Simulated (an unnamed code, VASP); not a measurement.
## Te2Mo: VASP beside the unnamed code

The input INCAR:

```
SYSTEM = Te2Mo
PREC     = Accurate       ! precision mode
ENCUT    = 520            ! plane-wave cutoff, eV
EDIFF    = 1E-6           ! SCF threshold, eV
ISMEAR   = -1             ! smearing method
SIGMA    = 0.05           ! smearing width, eV
LREAL    = .FALSE.        ! projectors in reciprocal space
LASPH    = .TRUE.         ! aspherical terms in the spheres
NELM     = 150            ! most SCF steps
ALGO     = Fast           ! electronic algorithm
ISIF     = 2              ! what is computed and relaxed
LWAVE    = .FALSE.        ! write WAVECAR
LCHARG   = .TRUE.         ! write CHGCAR
LMAXMIX  = 4              ! l up to which the mixer works
LDAU     = .TRUE.         ! DFT+U
LDAUTYPE = 2            
LDAUL    = -1 2           ! shell
LDAUU    = 0 7            ! U, eV
LDAUJ    = 0 0          
LDAUPRINT= 1            
LVHAR    = .TRUE.       
NBANDS   = 64             ! bands
KPAR     = 4
```

File KPOINTS:

```
regular mesh
0
G
  4 8 2
  0 0 0
```

File POSCAR:

```
Te2Mo
1.0
    6.3300000000      0.0000000000      0.0000000000
    0.0000000000      3.4690000000      0.0000000000
   -0.9467947088      0.0000000000     13.8276237937
Te Mo
8 4
Direct
    0.9437000000      0.7500000000      0.6045000000
    0.0563000000      0.2500000000      0.3955000000
    0.9030000000      0.2500000000      0.8514000000
    0.0970000000      0.7500000000      0.1486000000
    0.4112000000      0.7500000000      0.8955000000
    0.5888000000      0.2500000000      0.1045000000
    0.4432000000      0.2500000000      0.6484000000
    0.5568000000      0.7500000000      0.3516000000
    0.8167000000      0.7500000000      0.9926000000
    0.1833000000      0.2500000000      0.0074000000
    0.6819000000      0.2500000000      0.4934000000
    0.3181000000      0.7500000000      0.5066000000
```

Contents of input.yaml:

```yaml
crystal:
  lattice:
    - [6.33, 0.0, 0.0]
    - [0.0, 3.469, 0.0]
    - [-0.9467947088, 0.0, 13.8276237937]
  atoms:
    - { symbol: Te, position: [0.9437, 0.75, 0.6045] }
    - { symbol: Te, position: [0.0563, 0.25, 0.3955] }
    - { symbol: Te, position: [0.903, 0.25, 0.8514] }
    - { symbol: Te, position: [0.097, 0.75, 0.1486] }
    - { symbol: Te, position: [0.4112, 0.75, 0.8955] }
    - { symbol: Te, position: [0.5888, 0.25, 0.1045] }
    - { symbol: Te, position: [0.4432, 0.25, 0.6484] }
    - { symbol: Te, position: [0.5568, 0.75, 0.3516] }
    - { symbol: Mo, position: [0.8167, 0.75, 0.9926] }
    - { symbol: Mo, position: [0.1833, 0.25, 0.0074] }
    - { symbol: Mo, position: [0.6819, 0.25, 0.4934] }
    - { symbol: Mo, position: [0.3181, 0.75, 0.5066] }
hamiltonian:
  xc: lda
  pseudopotentials: { kind: paw }
  hubbard: { sites: [{ species: Mo, l: d, u_eff: 7.0 }] }
kpoints:
  mp_grid: { grid: [4, 8, 2] }
  band_path:
    path:
      - [[0.0, 0.0, 0.0], [0.0, 0.0, 0.5], [-0.4866717952, 0.0, 0.5727927773], [-0.5, 0.0, 0.5], [-0.5, 0.5, 0.5], [-0.5133282048, 0.5, 0.4272072227], [-0.5, 0.5, 0.0], [-0.5, 0.0, 0.0], [-0.5133282048, 0.0, 0.4272072227]]
      - [[-0.4866717952, 0.5, 0.5727927773], [0.0, 0.5, 0.5], [0.0, 0.5, 0.0]]
      - [[0.0, 0.0, 0.5], [0.0, 0.5, 0.5]]
    npoints: 10
scf:
  occupations: { method: fermi_dirac, width: 0.05 }
  n_extra_bands: 30
output:
  forces: true
  stress: true
  eigenvalues: true
  fatbands: true
```

Alike in both runs: functional LDA; k mesh 4 × 8 × 2; occupations fermi-dirac, width 0.05 eV; no spin polarisation; Hubbard terms Mo d U = 7.0 eV.

```csv
,VASP,unnamed code
version,VASP 6.6.1,unnamed code
potentials or method,"VASP PAW LDA potentials, release 64 (Te, Mo_sv)",unnamed-code PAW
plane-wave cutoff (eV),520,420
valence electrons in the cell,104,184
task,single point,band structure
```

|  | VASP | unnamed code | unnamed code less VASP |
| --- | --- | --- | --- |
| gap on the k mesh at the Fermi level (eV) | none | none | - |
| pressure (GPa) | 0.3 | -0.9 | -1.22 |
| traceless stress, the component that is largest in VASP (GPa) | 0.94 | 1.67 | +0.727 |
| rms of the force components (eV/Å) | 0.189 | 0.172 | -0.0170 |

LDA's correlation is that of Perdew and Zunger in VASP and of Perdew and Wang (1992) in the unnamed code. The programs project onto different local orbitals, so the same U acts differently, and such runs can settle in different states. Atom by atom the forces differ by 0.245 eV/Å (rms over components). A gap of «none» marks a metal or a gap that the smearing closes. VASP's potentials hold 104 valence electrons a cell and the unnamed code's 184, so a difference there can come from the potentials and not from the codes.

Spin-orbit coupling is off throughout.

Time and hardware:

- unnamed code: 195 s of wall time on 2 threads of an Intel Xeon Platinum 8259CL (Skylake/Cascade Lake), started by `dft run input.yaml --threads 2 --pin off --max-ram 5120MiB --backend cpu --events-out ev --progress --plain --runs-dir out`.

Each run was timed once on a shared host, so it is rough. A run may also have computed things that aren't shown. The unnamed code was a development build. These times show the scale of the cost.
